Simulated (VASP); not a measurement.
# NaCl: single point with r2SCAN+rVV10

The system is NaCl.

```
Na Cl
1.0
     0.00000    2.78350    2.78350
     2.78350    0.00000    2.78350
     2.78350    2.78350    0.00000
Na Cl
1 1
Direct
  0.00000 0.00000 0.00000
  0.50000 0.50000 0.50000
```

```json
{"Program": "VASP 6.6.1", "Task": "single point", "Functional": "r2SCAN", "Dispersion": "rVV10", "Potentials or basis": "VASP PAW PBE potentials, release 64 (Na_pv, Cl)", "Cutoff": "550 eV", "k mesh": "8 × 8 × 8", "Occupations": "gaussian, width 0.02 eV", "Spin": "no spin polarisation", "Dipole correction": "no", "Further INCAR settings": "ALGO = Normal; EDIFF = 1e-06; NBANDS = 14"}
```

```yaml
Pressure: -0.1 GPa
Band_gap_on_the_k_mesh: 6.00 eV
```

Levels at points of the mesh, in eV from the valence-band top:
```csv
k point,band 3,band 4,band 5,band 6,band 7,band 8,band 9,band 10,band 11,band 12
"(0.00, 0.00, 0.00)",-21.41,-13.32,0.00,0.00,0.00,6.00,11.74,11.74,11.74,14.07
"(0.50, 0.00, 0.00)",-21.41,-12.93,-2.06,-0.30,-0.30,7.94,11.82,11.82,11.87,16.18
"(0.50, 0.50, 0.00)",-21.41,-12.88,-1.81,-0.65,-0.65,8.50,8.50,12.42,16.18,16.21
```

It took 2.3 min on 1 thread of Intel(R) Xeon(R) Processor (Emerald Rapids) (shared host), peak memory 0.28 GiB.

Caveat: the PAW data sets were made with another functional, which shifts forces and pressure a little.
